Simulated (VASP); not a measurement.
Here is a VASP 6.6.1 calculation.

INCAR

```
PREC = Accurate ; ENCUT = 500
EDIFF = 1E-7 ; ISMEAR = -1
SIGMA = 0.02 ; LREAL = F
LASPH = T ; NELM = 120
ALGO = Normal ; ISIF = 8
LWAVE = F ; LCHARG = F
GGA = PS ; IBRION = 2
NSW = 60 ; EDIFFG = -0.01
GGA_COMPAT = F ; NELMIN = 4
```

File KPOINTS:

```
Automatic mesh
0
Gamma
  5 5 6
```

Contents of POSCAR:

```
HfH3
1.0
    4.7492680000      0.0000000000      0.0000000000
   -2.3746340000      4.1129867374      0.0000000000
    0.0000000000      0.0000000000      3.2032700000
Hf H
2 6
Direct
    0.6666666667      0.3333333333      0.2500000000
    0.3333333333      0.6666666667      0.7500000000
    0.3620360000      0.1810180000      0.7500000000
    0.8189820000      0.1810180000      0.7500000000
    0.8189820000      0.6379640000      0.7500000000
    0.6379640000      0.8189820000      0.2500000000
    0.1810180000      0.8189820000      0.2500000000
    0.1810180000      0.3620360000      0.2500000000
```

Potentials or basis: VASP PAW PBE potentials, release 64 (Hf_pv, H).

Launch:

```console
$ cat potpaw_PBE.64/Hf_pv/POTCAR potpaw_PBE.64/H/POTCAR > POTCAR
$ mpirun -np 1 vasp_std > vasp.out
```

Task: Predict the band gap on the k mesh.

Result: Zero (bands 13 and 14 overlap by 3.80 eV).

Task: What does it give for the relaxed cell?

Result: a = 4.698 Å, b = 4.698 Å, c = 3.169 Å, α = 90.00°, β = 90.00°, γ = 120.00°.

Task: What does it give for the relaxed volume?

Result: 7.57 Å³/atom.

Step by step:
```csv
step,energy change (eV),largest force (eV/Å),pressure (GPa),volume (Å³)
1,0.0000,0.0198,-3.61,62.57
2,-0.0191,0.0911,-0.11,60.99
3,-0.0191,0.0944,0.06,60.92
4,-0.0214,0.0704,0.04,60.83
5,-0.0242,0.0007,0.02,60.57
```

Caveat: the PAW data sets were made with another functional, which shifts forces and pressure a little; spin-orbit coupling is left out, which moves the levels of the heavy elements.

Timing: the PBEsol cell relaxation behind this (8 atoms in its input) needed 94 s on one MPI rank of Intel Xeon 8481C. The host was shared with other jobs.
